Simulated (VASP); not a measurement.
**Li2S: single point with PBE**

Li2S:

```
Li S
1.0
     0.00069    2.83852    2.87488
     2.82890   -0.03254    2.90811
     2.80663    2.84947   -0.01026
Li S
2 1
Direct
  0.21536 0.27316 0.25601
  0.73452 0.74682 0.79112
  0.02207 0.01216 0.00149
```

```yaml
Program: VASP 6.6.1
Task: single point
Functional: PBE
Potentials_or_basis: VASP PAW PBE potentials, release 64 (Li_sv, S)
Cutoff: 750 eV
k_mesh: 4 × 4 × 4
Occupations: gaussian, width 0.01 eV
Spin: no spin polarisation
Dipole_correction: no
Further_INCAR_settings: ALGO = Normal; EDIFF = 1e-06; NBANDS = 13
```

The pressure is 0.4 GPa. The largest force is 0.612 eV/Å and the band gap on the k mesh is 3.20 eV, indirect (least direct gap 4.08 eV).

Forces on the atoms (eV/Å):
```
Li   0.079  0.385  0.218
Li  -0.170 -0.057  0.291
S    0.091 -0.328 -0.508
```

Stress tensor (GPa, compression positive):
```
 1.29  0.13 -0.04
 0.13  0.54  1.11
-0.04  1.11 -0.76
```

Levels at points of the mesh, in eV from the valence-band top:
```
           k point  band 2  band 3  band 4  band 5  band 6  band 7  band 8  band 9  band 10  band 11
(0.00, 0.00, 0.00)  -44.27  -11.11   -0.26   -0.15    0.00    4.08    6.01    6.21     6.34    10.69
(0.50, 0.00, 0.00)  -44.29  -10.67   -2.94   -0.78   -0.52    5.89    6.15    6.67     8.18    12.60
(0.00, 0.50, 0.00)  -44.29  -10.72   -2.96   -0.68   -0.43    5.84    6.53    6.82     8.25    12.06
(0.50, 0.50, 0.00)  -44.28  -10.58   -2.31   -1.49   -1.41    3.35    6.96   10.78    11.08    11.46
(0.00, 0.00, 0.50)  -44.28  -10.67   -2.93   -0.74   -0.56    5.92    6.28    6.48     8.15    12.48
(0.50, 0.00, 0.50)  -44.28  -10.57   -2.26   -1.62   -1.37    3.27    6.85   10.69    11.31    11.45
(0.00, 0.50, 0.50)  -44.28  -10.55   -2.21   -1.60   -1.51    3.20    6.72   10.79    11.23    11.53
(0.50, 0.50, 0.50)  -44.29  -10.69   -2.96   -0.72   -0.51    5.80    6.41    6.74     8.26    12.22
```

Wall time 66 s on 1 thread of Intel Xeon 8259CL (shared host), peak memory 0.21 GiB.

Caveat: the k points lie up to 0.48 Å⁻¹ apart. A hybrid or GW would open this gap; PBE tends to underestimate it.
